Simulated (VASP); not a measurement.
Wanted: the native input for a VASP 6.6.1 run.

```yaml
Task: single point
Functional: PBE
Potentials_or_basis: VASP PAW PBE potentials, release 64 (Mo_sv, S)
Cutoff: 500 eV
k_mesh: 4 × 4 × 8
Occupations: fermi-dirac, width 0.02 eV
Spin: no spin polarisation
Dipole_correction: no
Further_INCAR_settings: ALGO = Normal; EDIFF = 1e-06; NBANDS = 35
```

The structure of MoS2 lies in POSCAR:

```
MoS2
1.0
    5.8432008932      0.0000000000      0.0000000000
    0.0000000000      5.8432008932      0.0000000000
    0.0000000000      0.0000000000      3.2413634867
Mo S
2 4
Direct
    0.0000000000      0.0000000000      0.0000000000
    0.5000000000      0.5000000000      0.5000000000
    0.2873805568      0.2873805568      0.0000000000
    0.2126194432      0.7873805568      0.5000000000
    0.7873805568      0.2126194432      0.5000000000
    0.7126194432      0.7126194432      0.0000000000
```

One way to write it, as run:

INCAR

```
SYSTEM = MoS2
PREC = Accurate
ENCUT = 500
EDIFF = 1E-6
ISMEAR = -1
SIGMA = 0.02
LREAL = .FALSE.
LASPH = .TRUE.
NELM = 120
ALGO = Normal
ISIF = 2
LWAVE = .FALSE.
LCHARG = .FALSE.
GGA = PE
NBANDS = 35
GGA_COMPAT = .FALSE.
```

KPOINTS

```
regular mesh
0
G
  4 4 8
  0 0 0
```

Potentials or basis: VASP PAW PBE potentials, release 64 (Mo_sv, S).

Command:

```console
$ cat potpaw_PBE.64/Mo_sv/POTCAR potpaw_PBE.64/S/POTCAR > POTCAR
$ mpirun -np 1 vasp_std > vasp.out
```

It gave:

* Pressure: 1.2 GPa
* Largest force: 0.065 eV/Å
* Band gap on the k mesh: zero (bands 26 and 27 overlap by 0.86 eV)

Caveat: the structure was generated, so it needn't be the stable form of MoS2.

Wall time 74 s on 1 thread of Intel Xeon 8481C (shared host), peak memory 0.27 GiB.
